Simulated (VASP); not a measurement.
# Ga8P7N (P1) in VASP: single point with PBEsol

Aim: the single point of Ga8P7N with PBEsol.

Program: VASP 6.6.1. These are calculated values, not measurements. Logs are shortened: lines on timing, memory, paths and dates and some standing lists are left out, and cuts for length are marked.

### Step 1. The cell of the first run

The typed cell holds 16 atoms: a = 7.492 Å, b = 7.492 Å, c = 7.492 Å, α = 60.00°, β = 60.00°, γ = 60.00°.

### Step 2. Single point, PBEsol

Input file INCAR:

```
SYSTEM = Ga8P7N
PREC     = Accurate       ! precision mode
ENCUT    = 600            ! plane-wave cutoff, eV
EDIFF    = 1E-6           ! SCF threshold, eV
ISMEAR   = -1             ! smearing method
SIGMA    = 0.05           ! smearing width, eV
LREAL    = .False.        ! projectors in reciprocal space
LASPH    = .True.         ! aspherical terms in the spheres
NELM     = 120            ! most SCF steps
ALGO     = Normal         ! electronic algorithm
ISIF     = 2              ! what is computed and relaxed
LWAVE    = .False.        ! write WAVECAR
LCHARG   = .False.        ! write CHGCAR
GGA      = PS             ! functional
NBANDS   = 86             ! bands
NELECT   = 143.0        
ISYM     = 0            
GGA_COMPAT= .False.
```

Input file KPOINTS:

```
Automatic mesh
0
Gamma
  1 1 1
  0.25 0.25 0.25
```

Input file POSCAR:

```
Ga8P7N
1.0
    0.0000000000      5.2974330000      5.2974330000
    5.2974330000      0.0000000000      5.2974330000
    5.2974330000      5.2974330000      0.0000000000
Ga P N
8 7 1
Direct
    0.0012000000      0.0016600000      0.9940050000
    0.4969980000      0.4996130000      0.5022400000
    0.9961040000      0.9972560000      0.5025300000
    0.5038330000      0.4981010000      0.0007930000
    0.9994270000      0.5024660000      0.9987830000
    0.4985480000      0.0064760000      0.4938510000
    0.4983730000      0.9981590000      0.0014800000
    0.0034810000      0.4976380000      0.5005670000
    0.1277620000      0.1267200000      0.1229960000
    0.6258910000      0.6272790000      0.6270460000
    0.1217570000      0.1241790000      0.6278900000
    0.6334790000      0.6247600000      0.1223540000
    0.1257500000      0.6276840000      0.1168650000
    0.6203790000      0.1243730000      0.1284560000
    0.1238840000      0.6289270000      0.6244300000
    0.6239870000      0.1251580000      0.6219640000
```

Potentials or basis: VASP PAW PBE potentials, release 64 (Ga_d, P, N).

Launch:

```console
$ cat potpaw_PBE.64/Ga_d/POTCAR potpaw_PBE.64/P/POTCAR potpaw_PBE.64/N/POTCAR > POTCAR
$ mpirun -np 1 vasp_std > vasp.out
```

OUTCAR:

```text
SYSTEM = Ga8P7N
   PREC = Accurate
   ENCUT = 600
   EDIFF = 1E-6
   ISMEAR = -1
   LREAL = .False.
   LASPH = .True.
   NELM = 120
   ISIF = 2
   GGA = PS
   NELECT = 143.0
   ISYM = 0

 ion  position               nearest neighbor table
   1  0.001  0.002  0.994-  11 2.24  13 2.29   9 2.33  14 2.33
   2  0.497  0.500  0.502-  15 2.28  16 2.29  12 2.32  10 2.33
   3  0.996  0.997  0.503-  15 2.25  16 2.28  11 2.31   9 2.32
   4  0.504  0.498  0.001-  10 2.29  14 2.29  12 2.31  13 2.31
   5  0.999  0.502  0.999-  12 2.24  13 2.26  15 2.29   9 2.30
   6  0.499  0.006  0.494-  14 2.24  16 2.28  11 2.31  10 2.32
[... 8 lines left out ...]
  15  0.124  0.629  0.624-   3 2.25   2 2.28   5 2.29   8 2.30
  16  0.624  0.125  0.622-   3 2.28   6 2.28   2 2.29   7 2.32

IMPORTANT INFORMATION: All symmetrisations will be switched off!
NOSYMM: (Re-)initialisation of all symmetry stuff for point group C_1.

----------------------------------------------------------------------------------------

                                     Primitive cell

  volume of cell :     297.3216

  direct lattice vectors                    reciprocal lattice vectors
     0.000000000  5.297433000  5.297433000    -0.094385337  0.094385337  0.094385337
     5.297433000  0.000000000  5.297433000     0.094385337 -0.094385337  0.094385337
     5.297433000  5.297433000  0.000000000     0.094385337  0.094385337 -0.094385337

  length of vectors
     7.491701594  7.491701594  7.491701594     0.163480200  0.163480200  0.163480200

  position of ions in fractional coordinates (direct lattice)
     0.001200000  0.001660000  0.994005000
     0.496998000  0.499613000  0.502240000
     0.996104000  0.997256000  0.502530000
     0.503833000  0.498101000  0.000793000
     0.999427000  0.502466000  0.998783000
     0.498548000  0.006476000  0.493851000
[... 8 lines left out ...]
     0.123884000  0.628927000  0.624430000
     0.623987000  0.125158000  0.621964000

  ion indices of the primitive-cell ions
   primitive index   ion index
                 1           1
                 2           2
                 3           3
                 4           4
                 5           5
                 6           6
[... 8 lines left out ...]
                15          15
                16          16

----------------------------------------------------------------------------------------

 KPOINTS: Automatic mesh

Automatic generation of k-mesh.
 Grid dimensions read from file:
 generate k-points for:    1    1    1

 Generating k-lattice:

  Cartesian coordinates                     Fractional coordinates (reciprocal lattice)
    -0.094385337  0.094385337  0.094385337     1.000000000  0.000000000  0.000000000
     0.094385337 -0.094385337  0.094385337     0.000000000  1.000000000  0.000000000
     0.094385337  0.094385337 -0.094385337     0.000000000  0.000000000  1.000000000

  Length of vectors
     0.163480200  0.163480200  0.163480200

  Shift w.r.t. Gamma in fractional coordinates (k-lattice)
     0.250000000  0.250000000  0.250000000

 Subroutine IBZKPT returns following result:
 ===========================================

 Found      4 irreducible k-points:

 Following reciprocal coordinates:
            Coordinates               Weight
  0.250000  0.250000  0.250000      2.000000
  0.250000  0.000000  0.000000      2.000000
  0.000000  0.000000 -0.250000      2.000000
  0.000000  0.250000  0.000000      2.000000
   k-points           NKPTS =      4   k-points in BZ     NKDIM =      4   number of bands    NBANDS=     86
   number of dos      NEDOS =    301   number of ions     NIONS =     16
   total plane-waves  NPLWV = 216000
   dimension x,y,z NGX =    60 NGY =   60 NGZ =   60
   dimension x,y,z NGXF=   120 NGYF=  120 NGZF=  120
   ions per type =               8   7   1
   NGX,Y,Z   is equivalent  to a cutoff of  13.31, 13.31, 13.31 a.u.
   NGXF,Y,Z  is equivalent  to a cutoff of  26.63, 26.63, 26.63 a.u.
 SYSTEM =  Ga8P7N
   PREC   = accura    normal or accurate (medium, high low for compatibility)
   ISTART =      0    job   : 0-new  1-cont  2-samecut
   ICHARG =      2    charge: 1-file 2-atom 10-const
   ISPIN  =      1    spin polarized calculation?
   LNONCOLLINEAR =      F non collinear calculations
   LSORBIT =      F    spin-orbit coupling
   LASPH  =      T    aspherical Exc in radial PAW
   ENCUT  =  600.0 eV  44.10 Ry    6.64 a.u.  14.96 14.96 14.96*2*pi/ulx,y,z
   NELM   =    120;   NELMIN=  2; NELMDL= -5     # of ELM steps
   EDIFF  = 0.1E-05   stopping-criterion for ELM
   LREAL  =      F    real-space projection
   EDIFFG = 0.1E-04   stopping-criterion for IOM
   NSW    =      0    number of steps for IOM
   IBRION =     -1    ionic relax: 0-MD 1-quasi-New 2-CG
   NFREE  =      0    steps in history (QN), initial steepest desc. (CG)
   ISIF   =      2    stress and relaxation
   ISYM   =      0    0-nonsym 1-usesym 2-fastsym
   POTIM  = 0.5000    time-step for ionic-motion
   TEBEG  =    0.0;   TEEND  =   0.0 temperature during run
   PSTRESS=    0.0 pullay stress
   NELECT =     143.0000    total number of electrons
   NUPDOWN=      -1.0000    fix difference up-down
   EMIN   =  10.00;   EMAX   =-10.00  energy-range for DOS
   EFERMI =   0.00;   METHOD = LEGACY
   ISMEAR =    -1;   SIGMA  =   0.05  broadening in eV -4-tet -1-fermi 0-gaus
   EFERMI_NEDOS =   21; number of points for ismear=-14 and -15
   IALGO  =     38    algorithm
   IMIX   =      4    mixing-type and parameters
     AMIX     =   0.40;   BMIX     =  1.00
     AMIX_MAG =   1.60;   BMIX_MAG =  1.00
  volume/ion in A,a.u.               =      18.58       125.40
  Fermi-wavevector in a.u.,A,eV,Ry     =   1.282659  2.423875 22.384513  1.645215
  Thomas-Fermi vector in A             =   2.414958
   LORBIT       =      0    0 simple, 1 ext, 2 COOP (PROOUT), +10 PAW based schemes
   GGA     = PS    functional components
   LHFCALC =     F    Hartree Fock is set to
   AEXX    =    0.0000 exact exchange contribution
   IVDW    =     0    specifies the selected vdW correction
   LEPSILON=     F    determine dielectric tensor
   LRPA    =     F    only Hartree local field effects (RPA)
 non-spin polarized calculation
  energy-cutoff  :      600.00
  volume of cell :      297.32
 maximum number of plane-waves:      9900
 NGX is ok and might be reduce to    60

 number of electron     143.0000010 magnetization

 Free energy of the ion-electron system (eV)
  ---------------------------------------------------
  ext. energy  EPLUGINS =         0.00000000
  ---------------------------------------------------
  free energy    TOTEN  =       -76.73032298 eV

  energy without entropy =      -76.61923325  energy(sigma->0) =      -76.67477811

 E-fermi :   4.8488     XC(G=0): -10.1998

 val. band max:        4.8119862862   @ k =   0.0000   0.2500   0.0000
 cond. band min:       6.0032843427   @ k =   0.2500   0.2500   0.2500
 fundamental gap:      1.1912980565
 Fermi energy:         4.8488128045

 k-point     1 :       0.2500    0.2500    0.2500
  band No.  band energies     occupation
      1      -9.8667      2.00000
      2      -9.8616      2.00000
      3      -9.8453      2.00000
      4      -9.8335      2.00000
      5      -9.8169      2.00000
      6      -9.7946      2.00000
[... 75 lines left out ...]
     82       8.0782      0.00000
     83       8.1460      0.00000

 k-point     2 :       0.2500    0.0000    0.0000
  band No.  band energies     occupation
      1      -9.8680      2.00000
      2      -9.8623      2.00000
      3      -9.8454      2.00000
      4      -9.8308      2.00000
      5      -9.8190      2.00000
      6      -9.7928      2.00000
[... 75 lines left out ...]
     82       8.0683      0.00000
     83       8.1639      0.00000

 k-point     3 :       0.0000    0.0000   -0.2500
  band No.  band energies     occupation
      1      -9.8685      2.00000
      2      -9.8616      2.00000
      3      -9.8458      2.00000
      4      -9.8302      2.00000
      5      -9.8196      2.00000
      6      -9.7937      2.00000
[... 75 lines left out ...]
     82       8.0773      0.00000
     83       8.1287      0.00000

 k-point     4 :       0.0000    0.2500    0.0000
  band No.  band energies     occupation
      1      -9.8678      2.00000
      2      -9.8623      2.00000
      3      -9.8443      2.00000
      4      -9.8326      2.00000
      5      -9.8147      2.00000
      6      -9.7964      2.00000
[... 75 lines left out ...]
     82       8.0927      0.00000
     83       8.1472      0.00000
 [bands above 83 left out]

------------------------ aborting loop because EDIFF is reached ----------------------------------------

  FORCE on cell =-STRESS in cart. coord.  units (eV):
  Direction    XX          YY          ZZ          XY          YZ          ZX
  --------------------------------------------------------------------------------------
  -------------------------------------------------------------------------------------
  Total        2.8802920      2.9362665      3.2597036     -0.5907719     -0.8141029     -0.4605494
  in kB       15.5210351     15.8226651     17.5655711     -3.1834937     -4.3869581     -2.4817635
  external PRESSURE =      16.3030905 kB  Pullay stress =       0.0000000 kB

 VOLUME and BASIS-vectors are now :
 -----------------------------------------------------------------------------
  energy-cutoff  :      600.00
  volume of cell :      297.32
      direct lattice vectors                 reciprocal lattice vectors
     0.000000000  5.297433000  5.297433000    -0.094385337  0.094385337  0.094385337
     5.297433000  0.000000000  5.297433000     0.094385337 -0.094385337  0.094385337
     5.297433000  5.297433000  0.000000000     0.094385337  0.094385337 -0.094385337

 POSITION                                       TOTAL-FORCE (eV/Angst)
 -----------------------------------------------------------------------------------
      5.27447      5.27203      0.01515         0.569688      0.346357     -0.281915
      5.30725      5.29340      5.27948        -1.368265      1.512979     -0.893113
      7.94502      7.93891     10.55969         1.466733     -1.656989     -0.868872
      2.64286      2.67322      5.30768         0.157406     -0.142563      0.003672
      7.95277     10.58538      7.95618        -0.443240      0.253821      0.031894
      2.65045      5.25717      2.67533         1.483021      1.841822      0.742963
[... 8 lines left out ...]
      6.63957      3.96414      3.98797        -0.314693      0.070437     -0.327831
      3.95783      6.60034      3.96855         0.055656     -0.027458      0.079420
 -----------------------------------------------------------------------------------
    total drift:                               -0.000424     -0.000576      0.001372

  FREE ENERGIE OF THE ION-ELECTRON SYSTEM (eV)
  ---------------------------------------------------
  free  energy   TOTEN  =       -76.7303229761 eV

  energy  without entropy=      -76.6192332537  energy(sigma->0) =      -76.67477811
```

It took 4.6 min on 1 thread of Intel Xeon 8481C, shared host; peak memory 0.55 GiB.

What came out:

```yaml
Free_energy: -76.7303 eV
Largest_force: 2.479 eV/Å
```

Forces on the atoms (eV/Å):
```
Ga   0.570  0.346 -0.282
Ga  -1.368  1.513 -0.893
Ga   1.467 -1.657 -0.869
Ga   0.157 -0.143  0.004
Ga  -0.443  0.254  0.032
Ga   1.483  1.842  0.743
Ga  -1.342 -1.250  1.385
Ga  -0.049 -0.442  0.091
P    0.054 -0.303 -0.390
P   -0.205 -0.109  0.055
P   -0.246 -0.334  0.303
P    0.238 -0.274 -0.612
P    0.372  0.632  0.057
P   -0.428 -0.119  0.625
P   -0.315  0.070 -0.328
N    0.056 -0.027  0.079
```

Caveat: the k points lie up to 0.51 Å⁻¹ apart, too coarse for converged energies and pressures of a metal; the cell carries a net charge on a neutralising background, which shifts energy and pressure; the cell is charged against a uniform background, so pressure and absolute levels hang on convention; the PAW data sets were made with another functional, which shifts forces and pressure a little; an odd number of electrons without spin polarisation forces a metal; a magnetic or distorted state may lie lower.
